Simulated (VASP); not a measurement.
La4MgTi3O12:

```
CELL_PARAMETERS angstrom
5.59734 0.00000 0.00000
-0.01657 5.65853 0.00000
-0.00016 -0.01536 7.93594
ATOMIC_POSITIONS crystal
La 0.00666 0.03860 0.25348
La 0.49258 0.54341 0.25404
La 0.50742 0.45659 0.74596
La 0.99334 0.96140 0.74652
Mg 0.50000 0.00000 0.50000
Ti 0.00000 0.50000 0.00000
Ti 0.00000 0.50000 0.50000
Ti 0.50000 0.00000 0.00000
O 0.07615 0.51787 0.74858
O 0.21592 0.78460 0.04000
O 0.19886 0.78910 0.45725
O 0.28644 0.28476 0.04221
O 0.28954 0.30226 0.45902
O 0.41824 0.02232 0.75484
O 0.58176 0.97768 0.24516
O 0.71046 0.69774 0.54098
O 0.71356 0.71524 0.95779
O 0.80114 0.21090 0.54275
O 0.78408 0.21540 0.96000
O 0.92385 0.48213 0.25142
```

Base run:

* Program: VASP 6.6.1
* Functional: PBE
* Potentials or basis: VASP PAW PBE potentials, release 64 (La, Mg, Ti_sv, O)
* Cutoff: 520 eV
* k mesh: 6 × 6 × 4
* Occupations: fermi-dirac, width 0.05 eV
* Spin: no spin polarisation

Its results: band gap on the k mesh zero (bands 77 and 78 overlap by 0.55 eV); pressure -0.8 GPa; largest force 0.128 eV/Å.

Problem. The run is repeated on the same cell with these changes: functional from PBE to r2SCAN. What comes out?

Solution. Band gap on the k mesh zero (bands 77 and 78 overlap by 0.55 eV); pressure -3.7 GPa; largest force 0.166 eV/Å.

Caveats: spin-orbit coupling is left out, which moves the levels of the heavy elements; semilocal functionals often make such compounds metallic where correlation or magnetic order opens a gap, which also shifts bond lengths; the cell stands under tension (at least some runs); the PAW data sets were made with another functional, which shifts forces and pressure a little (at least some runs).

Time and hardware: of two timed runs behind this (inputs of 20 atoms), the shorter took 15 min of wall time and the longer 56 min, on 4 MPI ranks of Intel Xeon 6975P-C (Granite Rapids). Launch command: `mpirun -np 4 vasp_std > vasp.out`. The hosts were shared with other jobs.
